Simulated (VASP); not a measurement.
# Ti7GeO15 (a cell with a defect) in VASP: a series of runs, part 2 of 2

VASP 6.6.1.

**3. Single point, PBE**

Contents of INCAR:

```
PREC     = Accurate       # precision mode
ENCUT    = 520            # plane-wave cutoff, eV
EDIFF    = 1E-6           # SCF threshold, eV
ISMEAR   = -1             # smearing method
SIGMA    = 0.01           # smearing width, eV
LREAL    = F              # projectors in reciprocal space
LASPH    = T              # aspherical terms in the spheres
NELM     = 120            # most SCF steps
ALGO     = Normal         # electronic algorithm
ISIF     = 2              # what is computed and relaxed
LWAVE    = F              # write WAVECAR
LCHARG   = T              # write CHGCAR
GGA      = PE             # functional
LELF     = T              # ELF
LVHAR    = T            
NBANDS   = 111            # bands
GGA_COMPAT= F
```

Contents of KPOINTS:

```
Automatic mesh
0
Gamma
  1 1 1
  0.25 0.25 0.25
```

Contents of POSCAR:

```
Ti7GeO15
1.0
    4.6435389800      4.6435389800      0.0000000000
   -4.6435389800      4.6435389800      0.0000000000
    0.0000000000      0.0000000000      5.9273749100
Ti Ge O
7 1 15
Direct
   -0.0075666537      0.5141871708      0.0108599165
    0.5081097753     -0.0487699918      0.0182820798
    0.0120711652      0.0074707884      0.2679111465
   -0.0097525820      0.5112262455      0.5061301918
    0.5218609773      0.0170048484      0.5236179001
    0.0202526059      0.0150095867      0.7693047597
    0.4909214177      0.5333610310      0.7045982401
    0.4578826666      0.3877676700      0.1839452935
    0.1991592347      0.4892238425      0.2484956631
    0.6977142778      0.0066003418      0.2539207702
   -0.0001472955      0.1971893693      0.0068783205
    0.0048877241      0.8078658188     -0.0005475078
    0.5040202497      0.6807701483     -0.0059663250
    0.3092807504      0.0130979230      0.2470759517
    0.8183657857      0.5081373705      0.2529454937
    0.2038583352      0.5027057029      0.7518704734
    0.6982809758      0.0127052619      0.7668567346
    0.0031393743      0.1955300947      0.5055856855
    0.4975369717      0.7251428999      0.5061293671
    0.0058116658      0.8074218050      0.5032918302
    0.5041918726      0.3112031155      0.4902319642
    0.3130957789      0.0193822006      0.7648946906
    0.8023298871      0.4930458851      0.7509996447
```

Potentials or basis: VASP PAW PBE potentials, release 64 (Ti_sv, Ge_d, O).

Run with:

```console
cat potpaw_PBE.64/Ti_sv/POTCAR potpaw_PBE.64/Ge_d/POTCAR potpaw_PBE.64/O/POTCAR > POTCAR
mpirun -np 1 vasp_std > vasp.out
```

OUTCAR:

```text
PREC = Accurate
   ENCUT = 520
   EDIFF = 1E-6
   ISMEAR = -1
   LREAL = F
   LASPH = T
   NELM = 120
   ISIF = 2
   GGA = PE

 ion  position               nearest neighbor table
   1  0.992  0.514  0.011-  15 1.84  12 1.93   9 1.96  23 1.99  16 2.07  11 2.08
   2  0.508  0.951  0.018-  13 1.78  10 1.91  14 1.93  17 1.99  22 2.02
   3  0.012  0.007  0.268-  18 1.87  20 1.92  14 1.96  11 1.99  12 2.06  10 2.07
   4  0.990  0.511  0.506-  15 1.88  23 1.91  20 1.95  16 2.02   9 2.06  18 2.07
   5  0.522  0.017  0.524-  17 1.85  19 1.93  21 1.95  10 1.97  22 1.98  14 2.15
   6  0.020  0.015  0.769-  11 1.85  22 1.92  12 1.93  18 1.97  20 2.09  17 2.11
   7  0.491  0.533  0.705-  19 1.72  16 1.92  21 1.94  13 1.97  23 2.08
   8  0.458  0.388  0.184-   9 1.86  21 1.91  13 2.25
   9  0.199  0.489  0.248-   8 1.86   1 1.96   4 2.06
  10  0.698  0.007  0.254-   2 1.91   5 1.97   3 2.07
  11  1.000  0.197  0.007-   6 1.85   3 1.99   1 2.08
  12  0.005  0.808  0.999-   6 1.93   1 1.93   3 2.06
  13  0.504  0.681  0.994-   2 1.78   7 1.97   8 2.25
  14  0.309  0.013  0.247-   2 1.93   3 1.96   5 2.15
  15  0.818  0.508  0.253-   1 1.84   4 1.88
  16  0.204  0.503  0.752-   7 1.92   4 2.02   1 2.07
  17  0.698  0.013  0.767-   5 1.85   2 1.99   6 2.11
  18  0.003  0.196  0.506-   3 1.87   6 1.97   4 2.07
  19  0.498  0.725  0.506-   7 1.72   5 1.93
  20  0.006  0.807  0.503-   3 1.92   4 1.95   6 2.09
  21  0.504  0.311  0.490-   8 1.91   7 1.94   5 1.95
  22  0.313  0.019  0.765-   6 1.92   5 1.98   2 2.02
  23  0.802  0.493  0.751-   4 1.91   1 1.99   7 2.08

  LATTYP: Found a simple tetragonal cell.
 ALAT       =     6.5669558029
 C/A-ratio  =     0.9026061828

  Lattice vectors:

 A1 = (   4.6435389800,   4.6435389800,   0.0000000000)
 A2 = (  -4.6435389800,   4.6435389800,   0.0000000000)
 A3 = (   0.0000000000,   0.0000000000,   5.9273749100)

Analysis of symmetry for initial positions (statically):
=====================================================================
 Subroutine PRICEL returns:
 Original cell was already a primitive cell.

 Routine SETGRP: Setting up the symmetry group for a
[... 166 lines left out ...]
   GGA     = PE    functional components
   LHFCALC =     F    Hartree Fock is set to
   AEXX    =    0.0000 exact exchange contribution
   IVDW    =     0    specifies the selected vdW correction
   LEPSILON=     F    determine dielectric tensor
   LRPA    =     F    only Hartree local field effects (RPA)
 non-spin polarized calculation
  energy-cutoff  :      520.00
  volume of cell :      255.62
 maximum number of plane-waves:      6869
 NGX is ok and might be reduce to    50
   NGX = 25   NGY = 25   NGZ = 23

 number of electron     188.0000002 magnetization

 Free energy of the ion-electron system (eV)
  ---------------------------------------------------
  ext. energy  EPLUGINS =         0.00000000
  ---------------------------------------------------
  free energy    TOTEN  =      -198.42799791 eV

  energy without entropy =     -198.42799791  energy(sigma->0) =     -198.42799791

 E-fermi :   4.6911     XC(G=0): -11.1134

 val. band max:        4.4305822739   @ k =  -0.2500  -0.2500   0.2500
 cond. band min:       6.5737259598   @ k =  -0.2500  -0.2500   0.2500
 fundamental gap:      2.1431436859
 Fermi energy:         4.6911472198

 k-point     1 :       0.2500    0.2500    0.2500
  band No.  band energies     occupation
      1     -52.5704      2.00000
      2     -52.5672      2.00000
      3     -52.5200      2.00000
      4     -52.4664      2.00000
      5     -52.3893      2.00000
      6     -52.3229      2.00000
[... 425 lines left out ...]
    105       7.4384      0.00000
    106       7.4917      0.00000
 [bands above 106 left out]

------------------------ aborting loop because EDIFF is reached ----------------------------------------

  FORCE on cell =-STRESS in cart. coord.  units (eV):
  Direction    XX          YY          ZZ          XY          YZ          ZX
  --------------------------------------------------------------------------------------
  -------------------------------------------------------------------------------------
  Total        5.4313163      5.7892038      4.6304853     -3.8907142     -0.0470280      0.4605266
  in kB       34.0427859     36.2859786     29.0232808    -24.3864918     -0.2947654      2.8865209
  external PRESSURE =      33.1173484 kB  Pullay stress =       0.0000000 kB

 VOLUME and BASIS-vectors are now :
 -----------------------------------------------------------------------------
  energy-cutoff  :      520.00
  volume of cell :      255.62
      direct lattice vectors                 reciprocal lattice vectors
     4.643538980  4.643538980  0.000000000     0.107676495  0.107676495  0.000000000
    -4.643538980  4.643538980  0.000000000    -0.107676495  0.107676495  0.000000000
     0.000000000  0.000000000  5.927374910     0.000000000  0.000000000  0.168708748

 POSITION                                       TOTAL-FORCE (eV/Angst)
 -----------------------------------------------------------------------------------
      2.22075      6.99605      0.06437         0.108852     -0.087062     -0.229425
     -2.05765      6.77650      0.10836        -0.016493     -0.091812     -0.064200
      0.02136      0.09074      1.58801         0.030343     -0.112254     -0.183444
      2.22435      6.97215      3.00002         0.203171      0.070627     -0.011325
      2.34432      2.50224      3.10368        -0.067604      0.012959     -0.239968
      0.02435      0.16374      4.55996        -0.008087     -0.094746     -0.197066
[... 15 lines left out ...]
      1.36387      1.54387      4.53382         0.094901      0.052119      0.114875
      1.43617      6.01513      4.45146        -0.111558      0.113883      0.040871
 -----------------------------------------------------------------------------------
    total drift:                                0.000869      0.001773     -0.000481

  FREE ENERGIE OF THE ION-ELECTRON SYSTEM (eV)
  ---------------------------------------------------
  free  energy   TOTEN  =      -198.4279979060 eV

  energy  without entropy=     -198.4279979060  energy(sigma->0) =     -198.42799791
```

stdout:

```text
POSCAR found type information on POSCAR TiGeO
 POSCAR found :  3 types and      23 ions
 scaLAPACK will be used
 -----------------------------------------------------------------------------
|                                                                             |
|                                                                             |
|     You have a (more or less) 'large supercell' and for larger cells it     |
|     might be more efficient to use real-space projection operators.         |
|     Therefore, try LREAL= Auto in the INCAR file.                           |
|     Mind: For very accurate calculation, you might also keep the            |
|     reciprocal projection scheme (i.e. LREAL=.FALSE.).                      |
|                                                                             |
 -----------------------------------------------------------------------------

 LDA part: xc-table for (Slater+PW92), standard interpolation
 POSCAR, INCAR and KPOINTS ok, starting setup
 FFT: planning ... GRIDC
 FFT: planning ... GRID_SOFT
 FFT: planning ... GRID
 WAVECAR not read
 entering main loop
```

Run time: 8.1 min. Hardware: 1 thread of Intel Xeon 8481C, shared host; peak memory 0.38 GiB.

What came out:

| Property | Result |
| --- | --- |
| Free energy | -198.4280 eV |
| Pressure | 3.3 GPa |
| Largest force | 0.284 eV/Å |
| Band gap on the k mesh | 2.14 eV |

Forces on the atoms (eV/Å):
```
Ti   0.109 -0.087 -0.229
Ti  -0.016 -0.092 -0.064
Ti   0.030 -0.112 -0.183
Ti   0.203  0.071 -0.011
Ti  -0.068  0.013 -0.240
Ti  -0.008 -0.095 -0.197
Ti   0.090  0.025 -0.032
Ge   0.027  0.010 -0.002
O   -0.095  0.108 -0.028
O    0.112  0.082  0.102
O   -0.057  0.112  0.058
O   -0.028  0.045  0.131
O    0.005 -0.008  0.063
O   -0.081  0.012  0.105
O   -0.090 -0.265  0.052
O    0.042 -0.152 -0.017
O   -0.004  0.126  0.080
O   -0.089  0.071  0.070
O    0.023 -0.053 -0.061
O   -0.012  0.037  0.151
O   -0.076 -0.014  0.099
O    0.095  0.052  0.115
O   -0.112  0.114  0.041
```

Stress tensor (GPa, compression positive):
```
 3.40 -2.44  0.29
-2.44  3.63 -0.03
 0.29 -0.03  2.90
```

**4. Single point, PBE**

Contents of INCAR:

```
ALGO = Normal
EDIFF = 1E-6
ENCUT = 520
GGA = PE
GGA_COMPAT = False
ISIF = 2
ISMEAR = -1
LASPH = True
LCHARG = False
LREAL = False
LWAVE = False
NBANDS = 111
NELM = 120
PREC = Accurate
SIGMA = 0.01
```

KPOINTS is that of step 3.

Contents of POSCAR:

```
Ti7GeO15
1.0
    4.6435389800      4.6435389800      0.0000000000
   -4.6435389800      4.6435389800      0.0000000000
    0.0000000000      0.0000000000      5.9273749100
Ti Ge O
7 1 15
Direct
   -0.0107079967      0.4849053728      0.0005616314
    0.4937231086     -0.0071810531     -0.0141204161
   -0.0115096482     -0.0110720509      0.2362846996
   -0.0131467616      0.4813245909      0.4974061949
    0.4906209488     -0.0103611707      0.4848466722
   -0.0096937918     -0.0177232280      0.7369884757
    0.4864421317      0.4957882361      0.7383688507
    0.4737338288      0.4669855275      0.2552148334
    0.1879620272      0.4938911916      0.2517846471
    0.6896212164     -0.0041666496      0.2427060920
   -0.0022789730      0.1852122925      0.0010976191
   -0.0079422182      0.7964791544     -0.0001358105
    0.5152742359      0.6275859883      0.0088167192
    0.3044401062     -0.0060627250      0.2390608020
    0.8096156867      0.4864369632      0.2586154956
    0.1982197208      0.4889882501      0.7634231120
    0.6913262737     -0.0080614161      0.7512315431
    0.0024354270      0.1827950629      0.5033086392
    0.4975946169      0.6749050699      0.4902043559
   -0.0044849414      0.7965172718      0.4985974474
    0.4929104741      0.2816909701      0.5045221612
    0.3044296615     -0.0223155228      0.7514262330
    0.8033748647      0.4810814574      0.7505162180
```

Run with:

```console
cat potpaw_PBE.64/Ti_sv/POTCAR potpaw_PBE.64/Ge_d/POTCAR potpaw_PBE.64/O/POTCAR > POTCAR
mpirun -np 1 vasp_std > vasp.out
```

It took 4.4 min on 1 thread of Intel Xeon (Emerald Rapids), shared host; peak memory 0.38 GiB.

It converged, with:

```yaml
Free_energy: -196.9356 eV
Pressure: 2.8 GPa
Largest_force: 2.101 eV/Å
Band_gap_on_the_k_mesh: 0.54 eV
```

Forces in eV/Å, atoms in the order of the input:
```
Ti   0.042  0.170  0.058
Ti   0.533 -0.352  0.371
Ti   0.032  0.118  0.107
Ti   0.051  0.244  0.101
Ti   0.004  0.107  0.090
Ti   0.018  0.157  0.123
Ti  -0.481  0.674  0.052
Ge   0.656 -0.132 -0.619
O    0.186  0.009  0.108
O    0.050 -0.085 -0.002
O    0.068 -0.091 -0.039
O    0.109 -0.102 -0.020
O   -1.665  1.250 -0.278
O    0.077 -0.166  0.019
O   -0.067 -0.428 -0.200
O    0.050 -0.213 -0.135
O   -0.012 -0.052 -0.001
O    0.032 -0.075 -0.129
O    0.234 -0.378 -0.236
O    0.108 -0.158  0.014
O    0.216 -0.280  0.473
O   -0.223 -0.032  0.020
O   -0.017 -0.185  0.120
```

Stress tensor (GPa, compression positive):
```
 2.52  1.50  1.23
 1.50  1.94 -1.17
 1.23 -1.17  4.05
```

Levels at points of the mesh, in eV from the valence-band top:
```csv
k point,band 90,band 91,band 92,band 93,band 94,band 95,band 96,band 97,band 98,band 99
"(0.25, 0.25, 0.25)",-2.60,-2.55,-2.48,-2.06,-0.27,0.56,0.76,0.89,0.96,1.02
```

**5. Overview**

```tsv
cell	gap on the mesh (eV)	pressure (GPa)	largest force (eV/Å)
as given, atomic positions A	2.18	3.0	0.39
as given, atomic positions B	2.14	3.3	0.28
as given, atomic positions C	0.54	2.8	2.10
```

Alike in all rows: task single point; level PBE; potentials or basis VASP PAW PBE potentials, release 64 (Ti_sv, Ge_d, O); no spin polarisation; k mesh 1 × 1 × 1, shifted; cutoff (eV) 520; smearing fermi-dirac 0.01 eV.

Total energies depend on the potentials used, so only differences within one code and one set of settings carry meaning.
